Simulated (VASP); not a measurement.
# Al2GaSb3 (P3m1) in VASP: notebook

The runs below take Al2GaSb3 through single point, with PBE.

All numbers are computed with VASP 6.6.1; they aren't measurements. Logs are shortened: lines on timing, memory, paths and dates and some standing lists are left out, and cuts for length are marked.

### 1 The cell of the first run

The structure is trigonal, space group P3m1 (No. 156). Conventional cell: a = 4.400 Å, b = 4.400 Å, c = 10.775 Å, α = 90.00°, β = 90.00°, γ = 120.00°. Within 3.6 Å of Al (site symmetry 3m) lie 4 Sb at 2.69 Å. Within 3.6 Å of Al (site symmetry 3m) lie 4 Sb at 2.69 to 2.70 Å. Ga (site symmetry 3m) has 4 Sb at 2.69 Å within 3.5 Å. Sb (site symmetry 3m) has 3 Ga at 2.69 Å and 1 Al at 2.69 Å within 3.6 Å. Within 3.6 Å of Sb (site symmetry 3m) lie 4 Al at 2.69 to 2.70 Å. Sb (site symmetry 3m) has 1 Ga at 2.69 Å and 3 Al at 2.69 Å within 3.5 Å.

### 2 Single point, PBE

INCAR reads:

```
ALGO = Normal
EDIFF = 1E-7
ENCUT = 520
GGA = PE
ISIF = 2
ISMEAR = 0
LASPH = T
LCHARG = T
LELF = T
LREAL = F
LVHAR = T
LWAVE = F
NBANDS = 26
NELM = 80
PREC = Accurate
SIGMA = 0.1
```

KPOINTS reads:

```
k-points
0
Gamma
  6 6 2
```

POSCAR reads:

```
Al2GaSb3
1.0
    4.3996576000      0.0000000000      0.0000000000
   -2.1998288000      3.8102153000      0.0000000000
    0.0000000000      0.0000000000     10.7746777000
Al Ga Sb
2 1 3
Direct
    0.0000000000      0.0000000000      0.2498730000
    0.6666667000      0.3333333000      0.5838520000
    0.3333333000      0.6666667000      0.9164620000
    0.0000000000      0.0000000000      0.9997540000
    0.6666667000      0.3333333000      0.3333150000
    0.3333333000      0.6666667000      0.6667430000
```

Potentials or basis: VASP PAW PBE potentials, release 64 (Al, Ga_d, Sb).

Started as:

```sh
cat potpaw_PBE.64/Al/POTCAR potpaw_PBE.64/Ga_d/POTCAR potpaw_PBE.64/Sb/POTCAR > POTCAR
mpirun -np 1 vasp_std > vasp.out
```

OUTCAR:

```text
EDIFF = 1E-7
   ENCUT = 520
   GGA = PE
   ISIF = 2
   ISMEAR = 0
   LASPH = T
   LREAL = F
   NELM = 80
   PREC = Accurate

 ion  position               nearest neighbor table
   1  0.000  0.000  0.250-   5 2.69   5 2.69   5 2.69   4 2.69
   2  0.667  0.333  0.584-   6 2.69   6 2.69   6 2.69   5 2.70
   3  0.333  0.667  0.916-   6 2.69   4 2.69   4 2.69   4 2.69
   4  0.000  0.000  1.000-   3 2.69   3 2.69   3 2.69   1 2.69
   5  0.667  0.333  0.333-   1 2.69   1 2.69   1 2.69   2 2.70
   6  0.333  0.667  0.667-   3 2.69   2 2.69   2 2.69   2 2.69

  LATTYP: Found a hexagonal cell.
 ALAT       =     4.3996576000
 C/A-ratio  =     2.4489809616

  Lattice vectors:

 A1 = (   4.3996576000,   0.0000000000,   0.0000000000)
 A2 = (  -2.1998288000,   3.8102153000,   0.0000000000)
 A3 = (   0.0000000000,   0.0000000000,  10.7746777000)

Analysis of symmetry for initial positions (statically):
=====================================================================
 Subroutine PRICEL returns:
 Original cell was already a primitive cell.

 Routine SETGRP: Setting up the symmetry group for a
 hexagonal supercell.

 Subroutine GETGRP returns: Found  6 space group operations
 (whereof  6 operations were pure point group operations)
 out of a pool of 24 trial point group operations.

The static configuration has the point symmetry C_3v.

Analysis of symmetry for dynamics (positions and initial velocities):
=====================================================================
 Subroutine PRICEL returns:
 Original cell was already a primitive cell.

 Routine SETGRP: Setting up the symmetry group for a
 hexagonal supercell.

 Subroutine GETGRP returns: Found  6 space group operations
 (whereof  6 operations were pure point group operations)
 out of a pool of 24 trial point group operations.

The dynamic configuration has the point symmetry C_3v.

 Subroutine INISYM returns: Found  6 space group operations
 (whereof  6 operations are pure point group operations),
 and found     1 'primitive' translations

----------------------------------------------------------------------------------------

                                     Primitive cell

  volume of cell :     180.6228

  direct lattice vectors                    reciprocal lattice vectors
     4.399657600  0.000000000  0.000000000     0.227290415  0.131226180  0.000000000
    -2.199828800  3.810215300  0.000000000     0.000000000  0.262452361  0.000000000
     0.000000000  0.000000000 10.774677700     0.000000000  0.000000000  0.092810201

  length of vectors
     4.399657600  4.399657644 10.774677700     0.262452363  0.262452361  0.092810201

  position of ions in fractional coordinates (direct lattice)
     0.000000000  0.000000000  0.249873000
     0.666666700  0.333333300  0.583852000
     0.333333300  0.666666700  0.916462000
     0.000000000  0.000000000  0.999754000
     0.666666700  0.333333300  0.333315000
     0.333333300  0.666666700  0.666743000

  ion indices of the primitive-cell ions
   primitive index   ion index
                 1           1
                 2           2
                 3           3
                 4           4
                 5           5
                 6           6

----------------------------------------------------------------------------------------

 KPOINTS: k-points

Automatic generation of k-mesh.
 Grid dimensions read from file:
 generate k-points for:    6    6    2

 Generating k-lattice:

  Cartesian coordinates                     Fractional coordinates (reciprocal lattice)
     0.037881736  0.021871030  0.000000000     0.166666667  0.000000000  0.000000000
     0.000000000  0.043742060  0.000000000     0.000000000  0.166666667  0.000000000
     0.000000000  0.000000000  0.046405100     0.000000000  0.000000000  0.500000000

  Length of vectors
     0.043742061  0.043742060  0.046405100

  Shift w.r.t. Gamma in fractional coordinates (k-lattice)
     0.000000000  0.000000000  0.000000000

 Subroutine IBZKPT returns following result:
 ===========================================

 Found     14 irreducible k-points:

 Following reciprocal coordinates:
            Coordinates               Weight
  0.000000  0.000000  0.000000      1.000000
  0.166667 -0.000000  0.000000      6.000000
  0.333333 -0.000000  0.000000      6.000000
  0.500000 -0.000000  0.000000      3.000000
  0.166667  0.166667  0.000000      6.000000
  0.333333  0.166667  0.000000     12.000000
  0.333333  0.333333  0.000000      2.000000
  0.000000  0.000000  0.500000      1.000000
  0.166667 -0.000000  0.500000      6.000000
  0.333333 -0.000000  0.500000      6.000000
  0.500000 -0.000000  0.500000      3.000000
  0.166667  0.166667  0.500000      6.000000
  0.333333  0.166667  0.500000     12.000000
  0.333333  0.333333  0.500000      2.000000
   k-points           NKPTS =     14   k-points in BZ     NKDIM =     14   number of bands    NBANDS=     26
   number of dos      NEDOS =    301   number of ions     NIONS =      6
   total plane-waves  NPLWV = 103680
   dimension x,y,z NGX =    36 NGY =   36 NGZ =   80
   dimension x,y,z NGXF=    72 NGYF=   72 NGZF=  160
   ions per type =               2   1   3
   NGX,Y,Z   is equivalent  to a cutoff of  13.60, 13.60, 12.34 a.u.
   NGXF,Y,Z  is equivalent  to a cutoff of  27.21, 27.21, 24.69 a.u.
 SYSTEM =  unknown system
   PREC   = accura    normal or accurate (medium, high low for compatibility)
   ISTART =      0    job   : 0-new  1-cont  2-samecut
   ICHARG =      2    charge: 1-file 2-atom 10-const
   ISPIN  =      1    spin polarized calculation?
   LNONCOLLINEAR =      F non collinear calculations
   LSORBIT =      F    spin-orbit coupling
   LASPH  =      T    aspherical Exc in radial PAW
   ENCUT  =  520.0 eV  38.22 Ry    6.18 a.u.   8.18  8.18 20.03*2*pi/ulx,y,z
   NELM   =     80;   NELMIN=  2; NELMDL= -5     # of ELM steps
   EDIFF  = 0.1E-06   stopping-criterion for ELM
   LREAL  =      F    real-space projection
   EDIFFG = 0.1E-05   stopping-criterion for IOM
   NSW    =      0    number of steps for IOM
   IBRION =     -1    ionic relax: 0-MD 1-quasi-New 2-CG
   NFREE  =      0    steps in history (QN), initial steepest desc. (CG)
   ISIF   =      2    stress and relaxation
   ISYM   =      2    0-nonsym 1-usesym 2-fastsym
   POTIM  = 0.5000    time-step for ionic-motion
   TEBEG  =    0.0;   TEEND  =   0.0 temperature during run
   PSTRESS=    0.0 pullay stress
   NELECT =      34.0000    total number of electrons
   NUPDOWN=      -1.0000    fix difference up-down
   EMIN   =  10.00;   EMAX   =-10.00  energy-range for DOS
   EFERMI =   0.00;   METHOD = LEGACY
   ISMEAR =     0;   SIGMA  =   0.10  broadening in eV -4-tet -1-fermi 0-gaus
   EFERMI_NEDOS =   21; number of points for ismear=-14 and -15
   IALGO  =     38    algorithm
   IMIX   =      4    mixing-type and parameters
     AMIX     =   0.40;   BMIX     =  1.00
     AMIX_MAG =   1.60;   BMIX_MAG =  1.00
  volume/ion in A,a.u.               =      30.10       203.15
  Fermi-wavevector in a.u.,A,eV,Ry     =   0.938232  1.773001 11.976927  0.880279
  Thomas-Fermi vector in A             =   2.065423
   LORBIT       =      0    0 simple, 1 ext, 2 COOP (PROOUT), +10 PAW based schemes
   GGA     = PE    functional components
   LHFCALC =     F    Hartree Fock is set to
   AEXX    =    0.0000 exact exchange contribution
   IVDW    =     0    specifies the selected vdW correction
   LEPSILON=     F    determine dielectric tensor
   LRPA    =     F    only Hartree local field effects (RPA)
 non-spin polarized calculation
 Gauss-broadening in eV      SIGMA  =   0.10
  energy-cutoff  :      520.00
  volume of cell :      180.62
 maximum number of plane-waves:      4907
 NGX is ok and might be reduce to    36

 number of electron      33.9999997 magnetization

 Free energy of the ion-electron system (eV)
  ---------------------------------------------------
  ext. energy  EPLUGINS =         0.00000000
  ---------------------------------------------------
  free energy    TOTEN  =       -23.75951261 eV

  energy without entropy =      -23.75945268  energy(sigma->0) =      -23.75948265

 E-fermi :   4.6191     XC(G=0):  -8.6143

 val. band max:        4.4164704231   @ k =   0.0000   0.0000   0.0000
 cond. band min:       4.8012418241   @ k =   0.0000   0.0000   0.0000
 fundamental gap:      0.3847714010
 Fermi energy:         4.6191398424

 k-point     1 :       0.0000    0.0000    0.0000
  band No.  band energies     occupation
      1     -10.3580      2.00000
      2     -10.3404      2.00000
      3     -10.3404      2.00000
      4     -10.3044      2.00000
      5     -10.3044      2.00000
      6      -6.3272      2.00000
[... 18 lines left out ...]
     25       8.0926      0.00000
     26       8.2697      0.00000

 k-point     2 :       0.1667   -0.0000    0.0000
  band No.  band energies     occupation
      1     -10.3585      2.00000
      2     -10.3419      2.00000
      3     -10.3377      2.00000
      4     -10.3056      2.00000
      5     -10.3041      2.00000
      6      -6.1026      2.00000
[... 18 lines left out ...]
     25       8.4393      0.00000
     26       8.5361      0.00000

 k-point     3 :       0.3333   -0.0000    0.0000
  band No.  band energies     occupation
      1     -10.3631      2.00000
      2     -10.3415      2.00000
      3     -10.3329      2.00000
      4     -10.3079      2.00000
      5     -10.3030      2.00000
      6      -5.4931      2.00000
[... 282 lines left out ...]
 k-point    13 :       0.3333    0.1667    0.5000
  band No.  band energies     occupation
      1     -10.3646      2.00000
      2     -10.3412      2.00000
      3     -10.3316      2.00000
      4     -10.3079      2.00000
      5     -10.3034      2.00000
      6      -4.9250      2.00000
[... 18 lines left out ...]
     25       9.2244      0.00000
     26       9.5080      0.00000

 k-point    14 :       0.3333    0.3333    0.5000
  band No.  band energies     occupation
      1     -10.3643      2.00000
      2     -10.3413      2.00000
      3     -10.3316      2.00000
      4     -10.3063      2.00000
      5     -10.3053      2.00000
      6      -4.5383      2.00000
[... 18 lines left out ...]
     25       9.8129      0.00000
     26       9.9203      0.00000

------------------------ aborting loop because EDIFF is reached ----------------------------------------

  FORCE on cell =-STRESS in cart. coord.  units (eV):
  Direction    XX          YY          ZZ          XY          YZ          ZX
  --------------------------------------------------------------------------------------
  -------------------------------------------------------------------------------------
  Total        0.1975692      0.1975692      0.0018813      0.0000000      0.0000000      0.0000000
  in kB        1.7524963      1.7524963      0.0166877      0.0000000      0.0000000      0.0000000
  external PRESSURE =       1.1738934 kB  Pullay stress =       0.0000000 kB

 VOLUME and BASIS-vectors are now :
 -----------------------------------------------------------------------------
  energy-cutoff  :      520.00
  volume of cell :      180.62
      direct lattice vectors                 reciprocal lattice vectors
     4.399657600  0.000000000  0.000000000     0.227290415  0.131226180  0.000000000
    -2.199828800  3.810215300  0.000000000     0.000000000  0.262452361  0.000000000
     0.000000000  0.000000000 10.774677700     0.000000000  0.000000000  0.092810201

 POSITION                                       TOTAL-FORCE (eV/Angst)
 -----------------------------------------------------------------------------------
      0.00000      0.00000      2.69230        -0.000000      0.000000     -0.004852
      2.19983      1.27007      6.29082        -0.000000      0.000000      0.000181
     -0.00000      2.54014      9.87458         0.000000      0.000000      0.000815
      0.00000      0.00000     10.77203        -0.000000      0.000000     -0.000187
      2.19983      1.27007      3.59136         0.000000     -0.000000     -0.001029
     -0.00000      2.54014      7.18394        -0.000000     -0.000000      0.005073
 -----------------------------------------------------------------------------------
    total drift:                                0.000091     -0.000053      0.000249

  FREE ENERGIE OF THE ION-ELECTRON SYSTEM (eV)
  ---------------------------------------------------
  free  energy   TOTEN  =       -23.7595126113 eV

  energy  without entropy=      -23.7594526788  energy(sigma->0) =      -23.75948265
```

It took 2.3 min on 1 thread of Oxide Virtual Turin-like, shared host; peak memory 0.3 GiB.

Results:

```
Free energy            : -23.7595 eV
Pressure               : 0.1 GPa
Largest force          : 0.005 eV/Å
Band gap on the k mesh : 0.38 eV
```

Forces on the atoms (eV/Å):
```
Al   0.000  0.000 -0.005
Al   0.000  0.000  0.000
Ga   0.000  0.000  0.001
Sb   0.000  0.000  0.000
Sb   0.000  0.000 -0.001
Sb   0.000  0.000  0.005
```

Caveat: semilocal functionals underestimate gaps, and a narrow one can read as zero; spin-orbit coupling is left out, which moves the levels of the heavy elements. A k mesh can miss the band edges.

### 3 Single point, PBE

INCAR reads:

```
SYSTEM = Al2GaSb3
ALGO = Normal ; EDIFF = 1E-6
ENCUT = 520 ; GGA = PE
ISIF = 2 ; ISMEAR = 0
LASPH = .TRUE. ; LCHARG = .TRUE.
LELF = .TRUE. ; LREAL = .FALSE.
LVHAR = .TRUE. ; LWAVE = .FALSE.
NBANDS = 46 ; NELM = 60
PREC = Accurate ; SIGMA = 0.1
```

KPOINTS reads:

```
k-points
0
G
  4 2 2
  0 0 0
```

POSCAR reads:

```
Al2GaSb3
1.0
    4.3996576291      0.0000000000      0.0000000000
    0.0000000000      7.6204305496      0.0000000000
    0.0000000000      0.0000000000     10.7746777000
Al Ga Sb
4 2 6
Direct
    0.0000000000      0.0000000000      0.2498730000
    0.5000000000      0.5000000000      0.2498730000
    0.5000000000      0.1666666667      0.5838520000
    1.0000000000      0.6666666667      0.5838520000
    1.0000000000      0.3333333333      0.9164620000
    0.5000000000      0.8333333333      0.9164620000
    0.0000000000      0.0000000000      0.9997540000
    0.5000000000      0.5000000000      0.9997540000
    0.5000000000      0.1666666667      0.3333150000
    1.0000000000      0.6666666667      0.3333150000
    1.0000000000      0.3333333333      0.6667430000
    0.5000000000      0.8333333333      0.6667430000
```

Potentials or basis: VASP PAW PBE potentials, release 64 (Al, Ga_d, Sb).

Started as:

```sh
cat potpaw_PBE.64/Al/POTCAR potpaw_PBE.64/Ga_d/POTCAR potpaw_PBE.64/Sb/POTCAR > POTCAR
mpirun -np 1 vasp_std > vasp.out
```

It took 6.8 min on 1 thread of Oxide Virtual Turin-like, shared host; peak memory 0.49 GiB.

Results (log left out):

```
Free energy            : -47.3393 eV
Pressure               : 0.1 GPa
Largest force          : 0.046 eV/Å
Band gap on the k mesh : 0.38 eV
```

Forces on the atoms (eV/Å):
```
Al   0.000 -0.017 -0.020
Al   0.000 -0.017 -0.020
Al   0.000 -0.018 -0.009
Al   0.000 -0.018 -0.009
Ga   0.000 -0.033 -0.018
Ga   0.000 -0.033 -0.018
Sb   0.000  0.033  0.032
Sb   0.000  0.033  0.032
Sb   0.000  0.017  0.004
Sb   0.000  0.017  0.004
Sb   0.000  0.018  0.011
Sb   0.000  0.018  0.011
```

Stress tensor (GPa, compression positive):
```
 0.54  0.00  0.00
 0.00 -0.18 -0.05
 0.00 -0.05 -0.07
```

Levels at points of the mesh, in eV from the valence-band top:
| k point | band 31 | band 32 | band 33 | band 34 | band 35 | band 36 | band 37 | band 38 |
| --- | --- | --- | --- | --- | --- | --- | --- | --- |
| (0.00, 0.00, 0.00) | -0.74 | -0.02 | 0.00 | 0.00 | 0.38 | 1.22 | 1.27 | 1.28 |
| (0.50, 0.00, 0.00) | -1.96 | -1.96 | -1.02 | -1.02 | 1.88 | 1.88 | 2.21 | 2.21 |
| (0.00, 0.50, 0.00) | -0.80 | -0.80 | -0.75 | -0.75 | 1.66 | 1.66 | 1.91 | 1.91 |
| (0.50, 0.50, 0.00) | -1.40 | -1.40 | -1.33 | -1.33 | 1.22 | 1.22 | 1.27 | 1.27 |
| (0.00, 0.00, 0.50) | -0.42 | -0.41 | -0.24 | -0.24 | 0.72 | 0.85 | 1.44 | 1.48 |
| (0.50, 0.00, 0.50) | -1.62 | -1.62 | -1.58 | -1.58 | 2.11 | 2.11 | 2.43 | 2.43 |
| (0.00, 0.50, 0.50) | -1.29 | -1.29 | -0.54 | -0.54 | 1.41 | 1.41 | 1.78 | 1.78 |
| (0.50, 0.50, 0.50) | -0.96 | -0.96 | -0.95 | -0.95 | 0.85 | 0.85 | 1.48 | 1.48 |

Caveat: semilocal functionals underestimate gaps, and a narrow one can read as zero; spin-orbit coupling is left out, which moves the levels of the heavy elements. A k mesh can miss the band edges.
